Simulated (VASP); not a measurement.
## TiFeC4N4: single point with PBE

TiFeC4N4:

```
Ti Fe C N
1.0
     7.26623    0.00000    0.00000
     0.00000    7.26623    0.00000
     0.00000    0.00000    3.52344
Ti Fe C N
1 1 4 4
Direct
  0.00000 0.00000 0.00000
  0.50000 0.50000 0.00000
  0.18859 0.81141 0.00000
  0.81141 0.18859 0.00000
  0.18859 0.18859 0.00000
  0.81141 0.81141 0.00000
  0.30245 0.69755 0.00000
  0.69755 0.30245 0.00000
  0.30245 0.30245 0.00000
  0.69755 0.69755 0.00000
```

```
Program             : VASP 6.6.1
Task                : single point
Functional          : PBE
Potentials or basis : VASP PAW PBE potentials, release 64 (Ti_sv, Fe, C, N)
Cutoff              : 600 eV
k mesh              : 4 × 4 × 6
Occupations         : gaussian, width 0.1 eV
Spin                : collinear spin, ferromagnetic start
Starting moments    : [-1.0, -4.0, 0.0, 0.0, 0.0, 0.0, 0.0, 0.0, 0.0, 0.0] μB
```

* Pressure: 3.5 GPa
* Largest force: 3.077 eV/Å
* Band gap on the k mesh: zero (filled and empty bands overlap)
* Net moment: -0.01 μB per cell
* Site moments: Ti +0.12; Fe -0.25; C -0.00; N +0.01 μB
* Valence electrons inside the program's atomic spheres: Ti 10.54; Fe 6.89; C 2.66; N 3.84

Forces on the atoms (eV/Å):
```
Ti   0.000  0.000  0.000
Fe   0.000  0.000  0.000
C    1.718 -1.718  0.000
C   -1.718  1.718  0.000
C    1.718  1.718  0.000
C   -1.718 -1.718  0.000
N    2.176 -2.176  0.000
N   -2.176  2.176  0.000
N    2.176  2.176  0.000
N   -2.176 -2.176  0.000
```

Stress tensor (GPa, compression positive):
```
 6.08  0.00  0.00
 0.00  6.08  0.00
 0.00  0.00 -1.70
```

Levels at points of the mesh, in eV from the Fermi level:
Spin up:
```
           k point  band 24  band 25  band 26  band 27  band 28  band 29  band 30  band 31  band 32  band 33
(0.00, 0.00, 0.00)    -3.20    -1.32    -0.85    -0.33    -0.14    -0.14     0.59     1.10     1.10     1.42
(0.50, 0.00, 0.00)    -3.13    -0.85    -0.56    -0.33     0.01     0.06     0.09     0.80     0.91     1.53
(0.50, 0.50, 0.00)    -3.00    -0.85    -0.45    -0.32    -0.13    -0.13     0.39     1.10     1.10     1.47
(0.00, 0.00, 0.50)    -3.12    -1.21    -0.71    -0.71     0.25     0.59     0.59     0.61     0.66     1.45
(0.50, 0.00, 0.50)    -2.96    -0.52    -0.51    -0.26    -0.21     0.11     0.22     0.26     1.58     1.63
(0.50, 0.50, 0.50)    -2.77    -0.70    -0.70    -0.42     0.25     0.49     0.59     0.59     1.32     1.47
```
Spin down:
```
           k point  band 25  band 26  band 27  band 28  band 29  band 30  band 31  band 32
(0.00, 0.00, 0.00)    -1.41    -0.61    -0.56    -0.56    -0.40     0.57     1.20     1.20
(0.50, 0.00, 0.00)    -0.72    -0.60    -0.49    -0.44    -0.40     0.17     0.98     1.10
(0.50, 0.50, 0.00)    -0.62    -0.60    -0.56    -0.56    -0.40     0.47     1.20     1.20
(0.00, 0.00, 0.50)    -1.30    -0.99    -0.99     0.51     0.54     0.54     0.65     0.65
(0.50, 0.00, 0.50)    -0.91    -0.68    -0.68    -0.12     0.27     0.30     0.52     1.47
(0.50, 0.50, 0.50)    -0.98    -0.98    -0.59     0.51     0.54     0.54     0.56     1.35
```

It took 21 min on 1 thread of Intel(R) Xeon(R) Platinum 8259CL CPU @ 2.50GHz (Skylake/Cascade Lake) (shared host), peak memory 0.65 GiB.

Caveat: the stress differs along the axes, from -2 to 6 GPa; forces of over 1 eV/Å act on the atoms, so gaps and moduli don't describe the material at rest. With open d or f shells a metallic result of PBE can be an artefact of self-interaction; +U or a hybrid may open a gap.
